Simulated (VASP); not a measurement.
# CdS (P6_3mc) in VASP: single point with LDA

Aim: the single point of CdS with LDA.

Everything below comes from runs of VASP 6.6.1. Logs are shortened: lines on timing, memory, paths and dates and some standing lists are left out, and cuts for length are marked.

### Step 1. The cell of the first run

The structure is hexagonal, space group P6_3mc (No. 186). Conventional cell: a = 4.074 Å, b = 4.074 Å, c = 6.638 Å, α = 90.00°, β = 90.00°, γ = 120.00°. Within 3.3 Å of Cd (site symmetry 3m) lie 4 S at 2.49 to 2.50 Å. S (site symmetry 3m) has 4 Cd at 2.49 to 2.50 Å within 3.3 Å.

### Step 2. Single point, LDA

Contents of INCAR:

```
  PREC = Accurate
  ENCUT = 500
  EDIFF = 1E-6
  ISMEAR = 0
  SIGMA = 0.02
  LREAL = False
  LASPH = True
  NELM = 120
  ALGO = Normal
  ISIF = 2
  LWAVE = False
  LCHARG = False
  GGA = CA
  NBANDS = 26
  GGA_COMPAT = False
```

Contents of KPOINTS:

```
regular mesh
0
Gamma
  9 9 4
```

Contents of POSCAR:

```
CdS
1.0
    4.0740046346      0.0000000000      0.0000000000
   -2.0370023173      3.5281915087      0.0000000000
    0.0000000000      0.0000000000      6.6382317950
Cd S
2 2
Direct
    0.3333333333      0.6666666667      0.0004501212
    0.6666666667      0.3333333333      0.5004501212
    0.3333333333      0.6666666667      0.3765498788
    0.6666666667      0.3333333333      0.8765498788
```

Potentials or basis: VASP PAW LDA potentials, release 64 (Cd, S).

Command:

```sh
cat potpaw_LDA.64/Cd/POTCAR potpaw_LDA.64/S/POTCAR > POTCAR
mpirun -np 1 vasp_std > vasp.out
```

OUTCAR:

```text
PREC = Accurate
   ENCUT = 500
   EDIFF = 1E-6
   ISMEAR = 0
   LREAL = False
   LASPH = True
   NELM = 120
   ISIF = 2
   GGA = CA

 ion  position               nearest neighbor table
   1  0.333  0.667  0.000-   4 2.49   4 2.49   4 2.49   3 2.50
   2  0.667  0.333  0.500-   3 2.49   3 2.49   3 2.49   4 2.50
   3  0.333  0.667  0.377-   2 2.49   2 2.49   2 2.49   1 2.50
   4  0.667  0.333  0.877-   1 2.49   1 2.49   1 2.49   2 2.50

  LATTYP: Found a hexagonal cell.
 ALAT       =     4.0740046346
 C/A-ratio  =     1.6294119399

  Lattice vectors:

 A1 = (   4.0740046346,   0.0000000000,   0.0000000000)
 A2 = (  -2.0370023173,   3.5281915087,   0.0000000000)
 A3 = (   0.0000000000,   0.0000000000,   6.6382317950)

Analysis of symmetry for initial positions (statically):
=====================================================================
 Subroutine PRICEL returns:
 Original cell was already a primitive cell.

 Routine SETGRP: Setting up the symmetry group for a
 hexagonal supercell.

 Subroutine GETGRP returns: Found 12 space group operations
 (whereof  6 operations were pure point group operations)
 out of a pool of 24 trial point group operations.

The static configuration has the point symmetry C_3v.
 The point group associated with its full space group is C_6v.

Analysis of symmetry for dynamics (positions and initial velocities):
=====================================================================
 Subroutine PRICEL returns:
 Original cell was already a primitive cell.

 Routine SETGRP: Setting up the symmetry group for a
 hexagonal supercell.

 Subroutine GETGRP returns: Found 12 space group operations
 (whereof  6 operations were pure point group operations)
 out of a pool of 24 trial point group operations.

The dynamic configuration has the point symmetry C_3v.
 The point group associated with its full space group is C_6v.

 Subroutine INISYM returns: Found 12 space group operations
 (whereof  6 operations are pure point group operations),
 and found     1 'primitive' translations

----------------------------------------------------------------------------------------

                                     Primitive cell

  volume of cell :      95.4171

  direct lattice vectors                    reciprocal lattice vectors
     4.074004635  0.000000000  0.000000000     0.245458729  0.141715663  0.000000000
    -2.037002317  3.528191509  0.000000000     0.000000000  0.283431327  0.000000000
     0.000000000  0.000000000  6.638231795     0.000000000  0.000000000  0.150642525

  length of vectors
     4.074004635  4.074004635  6.638231795     0.283431327  0.283431327  0.150642525

  position of ions in fractional coordinates (direct lattice)
     0.333333333  0.666666667  0.000450121
     0.666666667  0.333333333  0.500450121
     0.333333333  0.666666667  0.376549879
     0.666666667  0.333333333  0.876549879

  ion indices of the primitive-cell ions
   primitive index   ion index
                 1           1
                 2           2
                 3           3
                 4           4

----------------------------------------------------------------------------------------

 KPOINTS: regular mesh

Automatic generation of k-mesh.
 Grid dimensions read from file:
 generate k-points for:    9    9    4

 Generating k-lattice:

  Cartesian coordinates                     Fractional coordinates (reciprocal lattice)
     0.027273192  0.015746185  0.000000000     0.111111111  0.000000000  0.000000000
     0.000000000  0.031492370  0.000000000     0.000000000  0.111111111  0.000000000
     0.000000000  0.000000000  0.037660631     0.000000000  0.000000000  0.250000000

  Length of vectors
     0.031492370  0.031492370  0.037660631

  Shift w.r.t. Gamma in fractional coordinates (k-lattice)
     0.000000000  0.000000000  0.000000000

 Subroutine IBZKPT returns following result:
 ===========================================

 Found     36 irreducible k-points:

 Following reciprocal coordinates:
            Coordinates               Weight
  0.000000  0.000000  0.000000      1.000000
  0.111111 -0.000000  0.000000      6.000000
  0.222222 -0.000000  0.000000      6.000000
  0.333333 -0.000000  0.000000      6.000000
  0.444444 -0.000000  0.000000      6.000000
  0.111111  0.111111  0.000000      6.000000
[... 16 lines left out ...]
  0.333333  0.222222  0.250000     24.000000
  0.333333  0.333333  0.250000      4.000000
 [... further k-points ...]
   k-points           NKPTS =     36   k-points in BZ     NKDIM =     36   number of bands    NBANDS=     26
   number of dos      NEDOS =    301   number of ions     NIONS =      4
   total plane-waves  NPLWV =  43200
   dimension x,y,z NGX =    30 NGY =   30 NGZ =   48
   dimension x,y,z NGXF=    60 NGYF=   60 NGZF=   96
   ions per type =               2   2
   NGX,Y,Z   is equivalent  to a cutoff of  12.24, 12.24, 12.02 a.u.
   NGXF,Y,Z  is equivalent  to a cutoff of  24.48, 24.48, 24.04 a.u.
 SYSTEM =  unknown system
   PREC   = accura    normal or accurate (medium, high low for compatibility)
   ISTART =      0    job   : 0-new  1-cont  2-samecut
   ICHARG =      2    charge: 1-file 2-atom 10-const
   ISPIN  =      1    spin polarized calculation?
   LNONCOLLINEAR =      F non collinear calculations
   LSORBIT =      F    spin-orbit coupling
   LASPH  =      T    aspherical Exc in radial PAW
   ENCUT  =  500.0 eV  36.75 Ry    6.06 a.u.   7.43  7.43 12.10*2*pi/ulx,y,z
   NELM   =    120;   NELMIN=  2; NELMDL= -5     # of ELM steps
   EDIFF  = 0.1E-05   stopping-criterion for ELM
   LREAL  =      F    real-space projection
[... 7 lines left out ...]
   TEBEG  =    0.0;   TEEND  =   0.0 temperature during run
   PSTRESS=    0.0 pullay stress
   NELECT =      36.0000    total number of electrons
   NUPDOWN=      -1.0000    fix difference up-down
   EMIN   =  10.00;   EMAX   =-10.00  energy-range for DOS
   EFERMI =   0.00;   METHOD = LEGACY
   ISMEAR =     0;   SIGMA  =   0.02  broadening in eV -4-tet -1-fermi 0-gaus
   EFERMI_NEDOS =   21; number of points for ismear=-14 and -15
   IALGO  =     38    algorithm
   IMIX   =      4    mixing-type and parameters
     AMIX     =   0.40;   BMIX     =  1.00
     AMIX_MAG =   1.60;   BMIX_MAG =  1.00
  volume/ion in A,a.u.               =      23.85       160.98
  Fermi-wavevector in a.u.,A,eV,Ry     =   1.182952  2.235454 19.039645  1.399374
  Thomas-Fermi vector in A             =   2.319196
   LORBIT       =      0    0 simple, 1 ext, 2 COOP (PROOUT), +10 PAW based schemes
   GGA     = CA    functional components
   LHFCALC =     F    Hartree Fock is set to
   AEXX    =    0.0000 exact exchange contribution
   IVDW    =     0    specifies the selected vdW correction
   LEPSILON=     F    determine dielectric tensor
   LRPA    =     F    only Hartree local field effects (RPA)
 non-spin polarized calculation
 Gauss-broadening in eV      SIGMA  =   0.02
  energy-cutoff  :      500.00
  volume of cell :       95.42
 maximum number of plane-waves:      2436
 NGX is ok and might be reduce to    30

 number of electron      36.0000011 magnetization

 Free energy of the ion-electron system (eV)
  ---------------------------------------------------
  ext. energy  EPLUGINS =         0.00000000
  ---------------------------------------------------
  free energy    TOTEN  =       -14.81755920 eV

  energy without entropy =      -14.81755920  energy(sigma->0) =      -14.81755920

 E-fermi :   1.6141     XC(G=0):  -9.7595

 val. band max:        1.4791486003   @ k =   0.0000   0.0000   0.0000
 cond. band min:       2.5349872011   @ k =   0.0000   0.0000   0.0000
 fundamental gap:      1.0558386008
 Fermi energy:         1.6141234183

 k-point     1 :       0.0000    0.0000    0.0000
  band No.  band energies     occupation
      1     -11.1345      2.00000
      2     -10.6463      2.00000
      3      -6.4389      2.00000
      4      -6.4284      2.00000
      5      -6.4284      2.00000
      6      -6.3347      2.00000
[... 18 lines left out ...]
     25       8.9398      0.00000
     26       9.0682      0.00000

 k-point     2 :       0.1111   -0.0000    0.0000
  band No.  band energies     occupation
      1     -11.0847      2.00000
      2     -10.6243      2.00000
      3      -6.4242      2.00000
      4      -6.4080      2.00000
      5      -6.3954      2.00000
      6      -6.3127      2.00000
[... 18 lines left out ...]
     25       8.9416      0.00000
     26       9.2233      0.00000

 k-point     3 :       0.2222   -0.0000    0.0000
  band No.  band energies     occupation
      1     -10.9541      2.00000
      2     -10.5721      2.00000
      3      -6.3806      2.00000
      4      -6.3620      2.00000
      5      -6.3039      2.00000
      6      -6.2364      2.00000
[... 18 lines left out ...]
     25       9.1633      0.00000
     26       9.8980      0.00000

 k-point     4 :       0.3333   -0.0000    0.0000
  band No.  band energies     occupation
      1     -10.7941      2.00000
      2     -10.5229      2.00000
      3      -6.3440      2.00000
      4      -6.3225      2.00000
      5      -6.1959      2.00000
      6      -6.1495      2.00000
[... 18 lines left out ...]
     25       9.6396      0.00000
     26      10.2779      0.00000

 k-point     5 :       0.4444   -0.0000    0.0000
  band No.  band energies     occupation
      1     -10.6754      2.00000
      2     -10.5050      2.00000
      3      -6.3297      2.00000
      4      -6.3055      2.00000
      5      -6.1217      2.00000
      6      -6.0975      2.00000
[... 18 lines left out ...]
     25       9.7452      0.00000
     26      11.3714      0.00000

 k-point     6 :       0.1111    0.1111    0.0000
  band No.  band energies     occupation
      1     -10.9944      2.00000
      2     -10.5873      2.00000
      3      -6.3902      2.00000
      4      -6.3780      2.00000
      5      -6.3318      2.00000
      6      -6.2745      2.00000
[... 427 lines left out ...]
 k-point    21 :       0.4444    0.1111    0.2500
  band No.  band energies     occupation
      1     -10.6137      2.00000
      2     -10.5188      2.00000
      3      -6.3144      2.00000
      4      -6.2780      2.00000
      5      -6.1789      2.00000
      6      -6.1191      2.00000
[... 18 lines left out ...]
     25       9.6933      0.00000
     26      10.9993      0.00000

 k-point    22 :       0.2222    0.2222    0.2500
  band No.  band energies     occupation
      1     -10.6815      2.00000
      2     -10.5333      2.00000
      3      -6.3143      2.00000
      4      -6.2827      2.00000
      5      -6.1860      2.00000
      6      -6.1607      2.00000
[... 18 lines left out ...]
     25       9.2902      0.00000
     26      10.4072      0.00000

 k-point    23 :       0.3333    0.2222    0.2500
  band No.  band energies     occupation
      1     -10.5925      2.00000
      2     -10.5186      2.00000
      3      -6.3140      2.00000
      4      -6.2478      2.00000
      5      -6.1720      2.00000
      6      -6.1201      2.00000
[... 18 lines left out ...]
     25       9.9611      0.00000
     26      10.6682      0.00000

 k-point    24 :       0.3333    0.3333    0.2500
  band No.  band energies     occupation
      1     -10.5382      2.00000
      2     -10.5382      2.00000
      3      -6.3198      2.00000
      4      -6.1945      2.00000
      5      -6.1945      2.00000
      6      -6.1093      2.00000
[... 18 lines left out ...]
     25      10.6510      0.00000
     26      10.9253      0.00000

 [... further k-points ...]
[... 5 lines left out ...]
  --------------------------------------------------------------------------------------
  -------------------------------------------------------------------------------------
  Total        0.3135946      0.3135946      0.3197861      0.0000000      0.0000000      0.0000000
  in kB        5.2656626      5.2656626      5.3696268      0.0000000      0.0000000      0.0000000
  external PRESSURE =       5.3003173 kB  Pullay stress =       0.0000000 kB

 VOLUME and BASIS-vectors are now :
 -----------------------------------------------------------------------------
  energy-cutoff  :      500.00
  volume of cell :       95.42
      direct lattice vectors                 reciprocal lattice vectors
     4.074004635  0.000000000  0.000000000     0.245458729  0.141715663  0.000000000
    -2.037002317  3.528191509  0.000000000     0.000000000  0.283431327  0.000000000
     0.000000000  0.000000000  6.638231795     0.000000000  0.000000000  0.150642525

 POSITION                                       TOTAL-FORCE (eV/Angst)
 -----------------------------------------------------------------------------------
     -0.00000      2.35213      0.00299         0.000000     -0.000000      0.001156
      2.03700      1.17606      3.32210        -0.000000      0.000000      0.001156
     -0.00000      2.35213      2.49963        -0.000000     -0.000000     -0.001156
      2.03700      1.17606      5.81874         0.000000     -0.000000     -0.001156
 -----------------------------------------------------------------------------------
    total drift:                               -0.000000      0.000000      0.000217

  FREE ENERGIE OF THE ION-ELECTRON SYSTEM (eV)
  ---------------------------------------------------
  free  energy   TOTEN  =       -14.8175591999 eV

  energy  without entropy=      -14.8175591999  energy(sigma->0) =      -14.81755920
```

It took 91 s on 1 thread of Intel Xeon 8481C, shared host; peak memory 0.21 GiB.

What came out:

| Property | Result |
| --- | --- |
| Free energy | -14.8176 eV |
| Pressure | 0.5 GPa |
| Band gap on the k mesh | 1.06 eV |

Levels at points of the mesh, in eV from the valence-band top:
```
           k point  band 15  band 16  band 17  band 18  band 19  band 20  band 21  band 22
(0.00, 0.00, 0.00)    -0.84    -0.06     0.00     0.00     1.06     2.63     6.29     6.29
(0.00, 0.00, 0.50)    -0.43    -0.43    -0.43    -0.43     2.73     2.73     6.02     6.02
```
